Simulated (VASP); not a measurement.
Crystal: In7GaAs8.

```
CELL_PARAMETERS angstrom
12.07211 0.00000 0.00000
0.00000 12.07211 0.00000
0.00000 0.00000 12.07211
ATOMIC_POSITIONS crystal
In 0.99779 0.00090 0.00275
In 0.00178 0.99838 0.49977
In 0.99924 0.50275 0.99952
In 0.99964 0.50110 0.49903
In 0.49910 0.00254 0.00213
In 0.49907 0.00191 0.50086
In 0.49668 0.50134 0.99896
In 0.49922 0.50095 0.50216
In 0.25146 0.25054 0.99792
In 0.25181 0.25257 0.49692
In 0.25142 0.75197 0.99863
In 0.24990 0.74864 0.49669
In 0.74779 0.25383 0.00296
In 0.74844 0.74886 0.00187
In 0.75006 0.74495 0.49874
In 0.25088 0.00100 0.25066
In 0.25240 0.00112 0.74976
In 0.25269 0.49959 0.75094
In 0.75118 0.99833 0.24699
In 0.75280 0.00004 0.74938
In 0.74792 0.49989 0.24961
In 0.00278 0.24940 0.25144
In 0.99883 0.74857 0.24934
In 0.99967 0.75000 0.74909
In 0.50394 0.24838 0.24965
In 0.50053 0.25100 0.75027
In 0.50101 0.75100 0.25228
In 0.49924 0.75322 0.74937
As 0.12478 0.12603 0.12854
As 0.12578 0.12725 0.62447
As 0.12427 0.62735 0.12634
As 0.12561 0.62326 0.62491
As 0.62654 0.12498 0.12276
As 0.62562 0.12700 0.62244
As 0.62304 0.62303 0.12551
As 0.62496 0.62387 0.62484
As 0.37532 0.37435 0.12816
As 0.37488 0.37549 0.62313
As 0.37702 0.87361 0.12109
As 0.37401 0.87299 0.62706
As 0.87472 0.37344 0.12650
As 0.87376 0.37511 0.62464
As 0.87801 0.87461 0.12676
As 0.87457 0.87413 0.62414
As 0.37482 0.12676 0.37618
As 0.37561 0.12444 0.87482
As 0.37467 0.62604 0.37531
As 0.37514 0.62782 0.87264
As 0.87777 0.12618 0.37536
As 0.87680 0.12859 0.87362
As 0.87289 0.62520 0.37255
As 0.87358 0.62631 0.87376
As 0.12714 0.37420 0.37551
As 0.12405 0.37747 0.87607
As 0.12541 0.87174 0.37829
As 0.12279 0.87277 0.87635
As 0.62395 0.37644 0.37461
As 0.62574 0.37550 0.87700
As 0.62638 0.87697 0.37444
As 0.62497 0.87467 0.87246
Ga 0.75245 0.24763 0.49769
Ga 0.25275 0.50329 0.24988
Ga 0.75188 0.49861 0.75159
Ga 0.00122 0.25121 0.75060
```

| Property | Result |
| --- | --- |
| Program | VASP 6.6.1 |
| Task | relaxation of volume and atoms at fixed shape |
| Functional | PBEsol |
| Potentials or basis | VASP PAW PBE potentials, release 64 (In_d, As, Ga_d) |
| Cutoff | 600 eV |
| k mesh | 1 × 1 × 1, shifted |
| Occupations | fermi-dirac, width 0.05 eV |
| Spin | no spin polarisation |

At the start: pressure 0.4 GPa; volume 27.49 Å³/atom.

Task: Where does the relaxation end?

Result: Over 14 steps the energy falls by 19.0 meV/atom and the volume is 27.51 Å³/atom (+0.1 %); space group P1 (No. 1, to 0.1 Å) before, Cm (No. 8, to 0.1 Å).

The path:
```
step  energy change (eV)  largest force (eV/Å)  pressure (GPa)  volume (Å³)
   1              0.0000                1.2089            0.36      1759.34
   2             -0.6619                0.7450           -0.31      1775.33
   3             -0.8566                0.3990           -0.82      1789.75
   4             -1.0623                0.2862            0.29      1752.83
   5             -1.0625                0.2844            0.33      1751.41
   6             -1.1565                0.2107            0.11      1757.12
   7             -1.1721                0.1881           -0.01      1760.53
   8             -1.1962                0.0859           -0.04      1760.98
   9             -1.2030                0.0745           -0.05      1761.38
  10             -1.2093                0.0441            0.06      1757.78
  11             -1.2096                0.0444            0.11      1756.46
  12             -1.2133                0.0486           -0.02      1760.30
  13             -1.2133                0.0484           -0.02      1760.55
  14             -1.2153                0.0266           -0.02      1760.41
```

Final structure:
```
In As Ga
1.0
    12.07456    0.00000    0.00000
     0.00000   12.07456    0.00000
     0.00000    0.00000   12.07456
In As Ga
28 32 4
Direct
  0.99937 0.00315 0.99806
  0.99862 0.00472 0.50245
  0.00000 0.49884 0.99829
  0.99773 0.49598 0.50179
  0.50052 0.00095 0.99965
  0.50212 0.00257 0.50058
  0.49918 0.50010 0.99968
  0.50228 0.49788 0.50024
  0.24788 0.25273 0.99967
  0.24801 0.25278 0.49983
  0.24965 0.74865 0.00121
  0.25017 0.74740 0.49805
  0.75262 0.25325 0.99590
  0.74993 0.74781 0.99758
  0.75005 0.74710 0.50212
  0.25000 0.00009 0.25021
  0.24786 0.00285 0.74988
  0.24781 0.49772 0.75001
  0.75112 0.00245 0.25212
  0.75334 0.00509 0.74768
  0.74947 0.49715 0.25188
  0.00115 0.25278 0.25300
  0.00223 0.74783 0.24998
  0.99780 0.74761 0.75003
  0.50109 0.25221 0.25205
  0.50533 0.25225 0.74806
  0.49875 0.74852 0.25064
  0.50314 0.74875 0.74917
  0.12427 0.12596 0.12624
  0.11792 0.13482 0.63075
  0.13094 0.61750 0.12944
  0.12378 0.62346 0.62451
  0.62663 0.12796 0.12324
  0.63267 0.13207 0.61833
  0.62508 0.62372 0.12585
  0.63218 0.61636 0.63114
  0.36974 0.38082 0.13071
  0.37544 0.37488 0.62535
  0.37537 0.87522 0.12479
  0.37536 0.87528 0.62431
  0.87587 0.37513 0.12543
  0.86997 0.36931 0.63022
  0.87593 0.87473 0.12405
  0.87519 0.87501 0.62473
  0.37423 0.12595 0.37601
  0.37690 0.12841 0.87422
  0.37110 0.61712 0.36970
  0.37402 0.62484 0.87364
  0.87014 0.13410 0.38244
  0.88198 0.13308 0.86792
  0.87521 0.62343 0.37544
  0.86895 0.61672 0.86816
  0.13117 0.38304 0.36976
  0.11707 0.36894 0.86776
  0.12373 0.87701 0.37674
  0.12358 0.87386 0.87533
  0.63292 0.36807 0.38339
  0.63080 0.38256 0.86957
  0.62507 0.87363 0.37618
  0.62742 0.87812 0.87295
  0.75298 0.25213 0.50395
  0.25074 0.50013 0.24966
  0.75215 0.49542 0.74822
  0.99647 0.25312 0.74774
```

Caveat: the PAW data sets were made with another functional, which shifts forces and pressure a little.

Time and hardware: the PBEsol cell relaxation behind this (64 atoms in its input) took 49 min on one NVIDIA H100 GPU, with one MPI rank of AMD EPYC 7R13 (Zen 3). Command: `mpirun -np 1 vasp_std > vasp.out`. The host and GPU were shared with other jobs.
